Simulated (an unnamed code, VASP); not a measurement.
Two plane-wave programs on Cs

```
CELL_PARAMETERS angstrom
-2.88408 2.88408 2.88408
2.88408 -2.88408 2.88408
2.88408 2.88408 -2.88408
ATOMIC_POSITIONS crystal
Cs 0.00000 0.00000 0.00000
```

Alike in both runs: task single point; functional LDA; k mesh 8 × 8 × 8; occupations gaussian, width 1 eV; no spin polarisation.

|  | VASP | unnamed code |
| --- | --- | --- |
| version | VASP 6.6.1 | unnamed code |
| potentials or method | VASP PAW LDA potentials, release 64 (Cs_sv), cutoff 520 eV | plane waves (420 eV) with PAW, scalar-relativistic |
| valence electrons in the cell | 9 | 9 |

|  | VASP | unnamed code | unnamed code less VASP |
| --- | --- | --- | --- |
| pressure (GPa) | 0.0 | 0.0 | +0.01 |

LDA's correlation is that of Perdew and Zunger in VASP and of Perdew and Wang (1992) in the unnamed code.

Spin-orbit coupling is off throughout.

Run times:

|  | VASP | unnamed code |
| --- | --- | --- |
| wall time | not given | 0.81 s |
| run on | 1 core | 2 threads |
| processor | Intel Xeon 6975P-C | Arm Neoverse V2 |
| launch command | `mpirun -np 1 vasp_std > vasp.out` | `dft run input.yaml --threads 2 --pin off --max-ram 5120MiB --backend cpu --events-out ev --progress --plain --runs-dir out` |

Each time is that of a single run on a shared host, so it is rough. A run may also have computed things that aren't shown. The unnamed code was a development build. These times show the scale of the cost.
